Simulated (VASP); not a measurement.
Input of a VASP 6.6.1 run:

The input INCAR:

```
SYSTEM = TaN
ALGO = Normal
EDIFF = 1E-6
ENCUT = 600
GGA = PS
GGA_COMPAT = .False.
ISIF = 2
ISMEAR = 0
LASPH = .True.
LCHARG = .False.
LREAL = .False.
LWAVE = .False.
NBANDS = 15
NELM = 120
PREC = Accurate
SIGMA = 0.1
```

File KPOINTS:

```
k-points
0
Gamma
  18 18 14
  0 0 0
```

POSCAR

```
TaN
1.0
    2.9239131099      0.0000000000      0.0000000000
   -1.4619565550      2.5321830317      0.0000000000
    0.0000000000      0.0000000000      2.8704945932
Ta N
1 1
Direct
    0.0000000000      0.0000000000      0.0000000000
    0.3333333333      0.6666666667      0.5000000000
```

Potentials or basis: VASP PAW PBE potentials, release 64 (Ta_pv, N).

Launch:

```bash
$ cat potpaw_PBE.64/Ta_pv/POTCAR potpaw_PBE.64/N/POTCAR > POTCAR
$ mpirun -np 1 vasp_std > vasp.out
```

(1) Estimate the band gap on the k mesh.

(2) Predict the pressure.

## Answers

(1) zero (bands 8 and 9 overlap by 0.35 eV).

(2) 0.8 GPa.

Caveat: the PAW data sets were made with another functional, which shifts forces and pressure a little; spin-orbit coupling is left out, which moves the levels of the heavy elements.

The PBEsol single point behind this (2 atoms in its input) needed 60 s (wall time) on one MPI rank of Intel Xeon (Emerald Rapids). The host was shared with other jobs, which can slow a run.
